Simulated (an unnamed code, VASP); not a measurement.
# TiO2: VASP beside the unnamed code

Contents of INCAR:

```
SYSTEM = TiO2
PREC = Accurate
ENCUT = 600
EDIFF = 1E-6
ISMEAR = 0
SIGMA = 0.05
LREAL = .False.
LASPH = .True.
NELM = 120
ALGO = Normal
ISIF = 2
LWAVE = .False.
LCHARG = .False.
GGA = PE
IVDW = 12
NBANDS = 60
GGA_COMPAT = .False.
```

Contents of KPOINTS:

```
regular mesh
0
Gamma
  9 6 3
  0 0 0
```

Contents of POSCAR:

```
TiO2
1.0
    1.4862023626     -2.5741780023      0.0000000000
    1.4862023626     -0.8580593341     -4.8692577686
    9.4126149630      4.2902966706      0.0000000000
Ti O
4 8
Direct
   -0.3166833333      0.0000000000      0.9500500000
    0.4333166667      0.0000000000      0.2000500000
   -0.1500166667      0.0000000000      0.4500500000
    0.2666500000      0.0000000000      0.7000500000
    0.8672364970      0.1987580063      0.1001534995
    0.2839031637      0.1987580063      0.3501534995
    0.7005698304      0.1987580063      0.6001534995
    0.1172364970      0.1987580063      0.8501534995
    0.5827301697      0.8012419937      0.0499465005
   -0.0006031637      0.8012419937      0.2999465005
    0.4160635030      0.8012419937      0.5499465005
   -0.1672698303      0.8012419937      0.7999465005
```

Input for the unnamed code:

```yaml
crystal:
  lattice:
    - [1.4862023626, -2.5741780023, 0.0]
    - [1.4862023626, -0.8580593341, -4.8692577686]
    - [9.412614963, 4.2902966706, 0.0]
  atoms:
    - { symbol: Ti, position: [-0.3166833333, 0.0, 0.95005] }
    - { symbol: Ti, position: [0.4333166667, 0.0, 0.20005] }
    - { symbol: Ti, position: [-0.1500166667, 0.0, 0.45005] }
    - { symbol: Ti, position: [0.26665, 0.0, 0.70005] }
    - { symbol: O, position: [0.867236497, 0.1987580063, 0.1001534995] }
    - { symbol: O, position: [0.2839031637, 0.1987580063, 0.3501534995] }
    - { symbol: O, position: [0.7005698304, 0.1987580063, 0.6001534995] }
    - { symbol: O, position: [0.117236497, 0.1987580063, 0.8501534995] }
    - { symbol: O, position: [0.5827301697, 0.8012419937, 0.0499465005] }
    - { symbol: O, position: [-0.0006031637, 0.8012419937, 0.2999465005] }
    - { symbol: O, position: [0.416063503, 0.8012419937, 0.5499465005] }
    - { symbol: O, position: [-0.1672698303, 0.8012419937, 0.7999465005] }
basis:
  ecutwfc: 520.0
kpoints:
  mp_grid: { grid: [9, 6, 3] }
hamiltonian:
  xc: pbe
  pseudopotentials: { kind: paw, paw: { folder: soft_1 } }
  dispersion: d3bj
scf:
  occupations: { method: gaussian, width: 0.05 }
output:
  forces: true
  stress: true
  eigenvalues: true
  write_density: true
  write_potential: true
  elf: true
  volumetric_format: npy
```

Alike in both runs: task single point; functional PBE; dispersion D3(BJ); k mesh 9 × 6 × 3; occupations gaussian, width 0.05 eV; no spin polarisation.

|  | VASP | unnamed code |
| --- | --- | --- |
| version | VASP 6.6.1 | unnamed code |
| potentials or method | VASP PAW PBE potentials, release 64 (Ti_sv, O) | scalar-relativistic, plane waves, PAW |
| plane-wave cutoff (eV) | 600 | 520 |
| valence electrons in the cell | 96 | 96 |

The unnamed code gave:

* gap on the k mesh at the Fermi level (eV): 2.15
* least direct gap on the mesh (eV): 2.22
* pressure (GPa): 15.0
* traceless stress, the component that is largest in VASP (GPa): 16.88
* rms of the force components (eV/Å): 6.216

Problem. What did VASP give for the same quantities?

Solution. gap on the k mesh at the Fermi level (eV): 2.15; least direct gap on the mesh (eV): 2.22; pressure (GPa): 16.9; traceless stress, the component that is largest in VASP (GPa): 19.08; rms of the force components (eV/Å): 7.016.

Atom by atom the forces differ by 0.810 eV/Å (rms over components).

Run times:

|  | VASP | unnamed code |
| --- | --- | --- |
| wall time | not given | 177 s |
| run on | 1 core | 2 threads |
| processor | AMD EPYC 9755 | Arm Neoverse N1 |
| launch command | `mpirun -np 1 vasp_std > vasp.out` | `dft run input.yaml --threads 2 --pin off --max-ram 4096MiB --backend cpu --events-out ev --progress --plain --runs-dir out` |

Each time is that of a single run on a host shared with other jobs, which can slow it. A time includes anything else that the run computed. The unnamed code was a development build. These times show the scale of the cost.
